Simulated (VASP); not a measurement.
Input of a VASP 6.6.1 run:

Contents of INCAR:

```
PREC = Accurate
ENCUT = 600
EDIFF = 1E-8
ISMEAR = 0
SIGMA = 0.01
LREAL = F
LASPH = T
NELM = 100
ALGO = Normal
ISIF = 3
LWAVE = F
LCHARG = T
GGA = PS
NBANDS = 16
IBRION = 6
NFREE = 2
POTIM = 0.015
NSW = 1
```

Contents of KPOINTS:

```
Automatic mesh
0
Gamma
  8 8 8
```

Contents of POSCAR:

```
GaP
1.0
    0.0000000000      2.6023468015      2.6023468015
    2.6023468015      0.0000000000      2.6023468015
    2.6023468015      2.6023468015      0.0000000000
Ga P
1 1
Direct
    0.0000000000      0.0000000000      0.0000000000
    0.7500000000      0.7500000000      0.7500000000
```

Potentials or basis: VASP PAW PBE potentials, release 64 (Ga_d, P).

Command:

```bash
$ cat potpaw_PBE.64/Ga_d/POTCAR potpaw_PBE.64/P/POTCAR > POTCAR
$ mpirun -np 1 vasp_std > vasp.out
```

Task: Predict the elastic constants C11, C12, C44.

Result: 193, 121, 73 GPa.

Task: Predict the Voigt bulk modulus.

Result: 145 GPa.

Task: Predict the highest phonon frequency at Γ, LO-TO splitting left out.

Result: 416 cm⁻¹.

Clamped-ion elastic tensor (GPa):
```
193 121 121   0   0   0
121 193 121   0   0   0
121 121 193   0   0   0
  0   0   0 137   0   0
  0   0   0   0 137   0
  0   0   0   0   0 137
```

On the elastic constants: the cell is under a pressure of 14.8 GPa, the mean of the first three numbers on OUTCAR's first "in kB" line. By the convention of its IBRION = 6 tables, VASP leaves the pressure out of the nine constants of the upper-left block (C11, C12, …, C33). The slopes of stress against strain, which give the moduli and decide stability, include it. So 14.8 GPa was added to those nine, and the others, such as C44, are unchanged. That makes C11 193 GPa in place of 178, and the Voigt bulk modulus 145 GPa in place of 130.

Caveat: the cell is under stress, which shifts elastic constants; the PAW data sets were made with another functional, which shifts forces and pressure a little.

Time and hardware: the PBEsol elastic-constant run behind this (2 atoms in its input) needed 26 min of wall time on one MPI rank of Intel Xeon 8259CL. The host was shared with other jobs.
